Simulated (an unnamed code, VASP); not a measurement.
Two plane-wave programs on Pt

```
Pt
1.0
     2.76067    0.00000    0.00000
    -1.38033    2.39081    0.00000
     0.00000    0.00000    4.79213
Pt
2
Direct
  0.66667 0.33333 0.75000
  0.33333 0.66667 0.25000
```

Alike in both runs: task single point; functional PBEsol; k mesh 18 × 18 × 10; occupations gaussian, width 0.15 eV; no spin polarisation.

|  | VASP | unnamed code |
| --- | --- | --- |
| version | VASP 6.6.1 | unnamed code |
| potentials or method | VASP PAW PBE potentials, release 64 (Pt) | scalar-relativistic, plane waves, PAW |
| plane-wave cutoff (eV) | 500 | 420 |
| valence electrons in the cell | 20 | 36 |

|  | VASP | unnamed code | unnamed code less VASP |
| --- | --- | --- | --- |
| gap on the k mesh at the Fermi level (eV) | none | none | - |
| pressure (GPa) | -11.2 | -10.8 | +0.37 |
| traceless stress, the component that is largest in VASP (GPa) | -0.07 | 0.04 | +0.116 |

VASP's potentials were made for PBE, not for PBEsol. A gap of «none» marks a metal or a gap that the smearing closes. VASP's potentials hold 20 valence electrons a cell and the unnamed code's 36, so a difference there can come from the potentials and not from the codes. The unnamed code's warnings: force scf threshold loose, stress scf threshold loose.

Spin-orbit coupling is off throughout.

Run times:

|  | VASP | unnamed code |
| --- | --- | --- |
| wall time | not given | 13 s |
| run on | 1 core | 1 thread |
| processor | Intel Xeon 8259CL | Intel Xeon at 2.5 GHz (Skylake/Cascade Lake) |
| launch command | `mpirun -np 1 vasp_std > vasp.out` | `dft run input.yaml --threads 1 --pin off --max-ram 2560MiB --backend cpu --events-out ev --progress --plain --runs-dir out` |

Each run was timed once on a shared host, so it is rough. A time includes anything else that the run computed. The unnamed code was a development build.
